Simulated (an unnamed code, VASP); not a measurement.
## One calculation of SiO2, two programs

The input POSCAR:

```
SiO2
1.0
   -2.3885848797      2.4146137571      3.7697606263
    2.3704856368     -2.3478870885      3.7159729780
    2.4211115729      2.3804137817     -3.7274496093
Si O
2 4
Direct
   -0.0307515946     -0.0022305666     -0.0007496808
    0.7266070421      0.2897720004      0.5390523173
    0.9500067252      0.6383290985      0.8484468233
    0.3664321211      0.2330867362      0.3625046623
    0.7375185214      0.1218099156      0.1393711296
    0.8822663358      0.0196771364      0.6449320950
```

File INCAR.step1:

```
ALGO     = Normal         # electronic algorithm
EDIFF    = 1E-4           # SCF threshold, eV
ENCUT    = 520            # plane-wave cutoff, eV
GGA      = PE             # functional
ISMEAR   = 0              # smearing method
LASPH    = T              # aspherical terms in the spheres
LCHARG   = F              # write CHGCAR
LREAL    = F              # projectors in reciprocal space
LWAVE    = T              # write WAVECAR
NBANDS   = 25             # bands
NELM     = 60             # most SCF steps
PREC     = Accurate       # precision mode
SIGMA    = 0.02           # smearing width, eV
```

File INCAR.step2:

```
ALGO     = Normal         # electronic algorithm
EDIFF    = 1E-7           # SCF threshold, eV
ENCUT    = 520            # plane-wave cutoff, eV
ISIF     = 2              # what is computed and relaxed
ISMEAR   = 0              # smearing method
ISTART   = 1            
LASPH    = T              # aspherical terms in the spheres
LCHARG   = F              # write CHGCAR
LMIXTAU  = T            
LREAL    = F              # projectors in reciprocal space
LWAVE    = F              # write WAVECAR
METAGGA  = R2SCAN         # meta-GGA
NBANDS   = 25             # bands
NELM     = 60             # most SCF steps
PREC     = Accurate       # precision mode
SIGMA    = 0.02           # smearing width, eV
```

KPOINTS

```
k-points
0
Gamma
  6 6 8
```

Input for the unnamed code:

```yaml
crystal:
  lattice:
    - [-2.3885848797, 2.4146137571, 3.7697606263]
    - [2.3704856368, -2.3478870885, 3.715972978]
    - [2.4211115729, 2.3804137817, -3.7274496093]
  atoms:
    - { symbol: Si, position: [-0.0307515946, -0.0022305666, -0.0007496808] }
    - { symbol: Si, position: [0.7266070421, 0.2897720004, 0.5390523173] }
    - { symbol: O, position: [0.9500067252, 0.6383290985, 0.8484468233] }
    - { symbol: O, position: [0.3664321211, 0.2330867362, 0.3625046623] }
    - { symbol: O, position: [0.7375185214, 0.1218099156, 0.1393711296] }
    - { symbol: O, position: [0.8822663358, 0.0196771364, 0.644932095] }
basis:
  ecutwfc: 600
kpoints:
  mp_grid: { grid: [6, 6, 8] }
hamiltonian:
  xc: r2scan
scf:
  occupations: { method: gaussian, width: 0.02 }
output:
  forces: true
  stress: true
  eigenvalues: true
```

Change from the starting cell: ecut displaced: 600 eV.

Alike in both runs: task single point; functional r2SCAN; k mesh 6 × 6 × 8; occupations gaussian, width 0.02 eV; no spin polarisation.

|  | VASP | unnamed code |
| --- | --- | --- |
| version | VASP 6.6.1 | unnamed code |
| potentials or method | VASP PAW PBE potentials, release 64 (Si, O), cutoff 520 eV | scalar-relativistic, plane waves, PAW |
| valence electrons in the cell | 32 | 32 |

```csv
,VASP,unnamed code,unnamed code less VASP
gap on the k mesh at the Fermi level (eV),6.26,6.26,-0.001
least direct gap on the mesh (eV),6.26,6.26,-0.001
pressure (GPa),6.9,6.9,-0.05
"traceless stress, the component that is largest in VASP (GPa)",12.60,12.71,+0.111
rms of the force components (eV/Å),2.910,2.917,+0.0067
```

VASP's potentials were made for PBE, not for r2SCAN. Atom by atom the forces differ by 0.032 eV/Å (rms over components).

Cost of the runs:

|  | unnamed code | VASP |
| --- | --- | --- |
| wall time | 31 s | not given |
| run on | 1 thread | 1 core |
| processor | Intel Xeon 6975P-C (Granite Rapids) | Intel Xeon Platinum 8259CL (Skylake/Cascade Lake) |
| launch command | `dft run input.yaml --threads 1 --pin off --max-ram 2560MiB --backend cpu --events-out ev --progress --plain --runs-dir out` | `mpirun -np 1 vasp_std > vasp.out` |

Each run was timed once on a host shared with other jobs, which can slow it. A time includes anything else that the run computed. The unnamed code was a development build.
